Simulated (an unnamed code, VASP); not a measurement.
# Si: VASP beside the unnamed code

```xyz
2
Lattice="0.0453 2.7485 2.7485 2.7485 0.0453 2.7485 2.7485 2.7485 0.0453" Properties=species:S:1:pos:R:3 pbc="T T T"
Si    0.0058    0.0058    0.0058
Si    1.3798    1.3798    1.3798
```

Change from the starting cell: strained cell.

Alike in both runs: functional PBEsol; k mesh 9 × 9 × 9; occupations gaussian, width 0.02 eV; no spin polarisation.

The unnamed code relaxed the structure, and its values are those at the end. VASP's run is a single point on that final structure, the one shown.

|  | VASP | unnamed code |
| --- | --- | --- |
| version | VASP 6.6.1 | unnamed code |
| potentials or method | VASP PAW PBE potentials, release 64 (Si) | scalar-relativistic, plane waves, PAW |
| plane-wave cutoff (eV) | 500 | 600 |
| valence electrons in the cell | 8 | 8 |

```tsv
	VASP	unnamed code	unnamed code less VASP
gap on the k mesh at the Fermi level (eV)	0.38	0.38	+0.006
least direct gap on the mesh (eV)	2.16	2.17	+0.002
pressure (GPa)	-0.8	-0.9	-0.11
```

VASP's potentials were made for PBE, not for PBEsol. The unnamed code's warnings: stress scf threshold loose.

Run times:

- unnamed code: 5.2 s of wall time on 4 threads of an Intel Xeon Platinum 8259CL (Skylake/Cascade Lake), started by `dft run input.yaml --threads 4 --pin off --max-ram 8192MiB --backend cpu --events-out ev --progress --plain --runs-dir out`.

Each run was timed once on a host shared with other jobs, which can slow it. The unnamed code's time covers its whole relaxation, of 4 steps. The unnamed code was a development build. These times show the scale of the cost.
